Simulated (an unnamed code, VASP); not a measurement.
# One calculation of ScAl4, two programs

```xyz
5
Lattice="5.5320 0.0000 0.0000 0.0000 5.5320 0.0000 0.0000 0.0000 5.5320" Properties=species:S:1:pos:R:3 pbc="T T T"
Sc    2.7660    2.7660    2.7660
Al    0.0000    0.0000    0.0000
Al    0.0000    2.7660    2.7660
Al    2.7660    0.0000    2.7660
Al    2.7660    2.7660    0.0000
```

Alike in both runs: functional PBE; k mesh 8 × 8 × 8; occupations gaussian, width 0.1 eV; no spin polarisation; Hubbard terms Sc d U = 8.0 eV.

The unnamed code relaxed the structure, and its values are those at the end. VASP's run is a single point on that final structure, the one shown.

```csv
,VASP,unnamed code
version,VASP 6.6.1,unnamed code
potentials or method,"VASP PAW PBE potentials, release 64 (Sc_sv, Al)","scalar-relativistic, plane waves, PAW"
plane-wave cutoff (eV),520,420
valence electrons in the cell,23,23
```

|  | VASP | unnamed code | unnamed code less VASP |
| --- | --- | --- | --- |
| gap on the k mesh at the Fermi level (eV) | none | none | - |
| pressure (GPa) | -0.4 | 0.0 | +0.45 |

The programs project onto different local orbitals, so the same U acts differently, and such runs can settle in different states. A gap of «none» marks a metal or a gap that the smearing closes. The unnamed code's warnings: filled band counts differ across k points.

Cost of the runs:

|  | unnamed code | VASP |
| --- | --- | --- |
| wall time | 35 s | not given |
| run on | 1 thread | 1 core |
| processor | Intel Xeon Platinum 8375C (Ice Lake) | Intel Xeon Platinum 8259CL (Skylake/Cascade Lake) |
| launch command | `dft run input.yaml --threads 1 --pin off --max-ram 2048MiB --backend cpu --events-out ev --progress --plain --runs-dir out` | `mpirun -np 1 vasp_std > vasp.out` |

Each time is that of a single run on a shared host, so it is rough. The unnamed code's time covers its whole relaxation, of 5 steps. The unnamed code was a development build. These times show the scale of the cost.
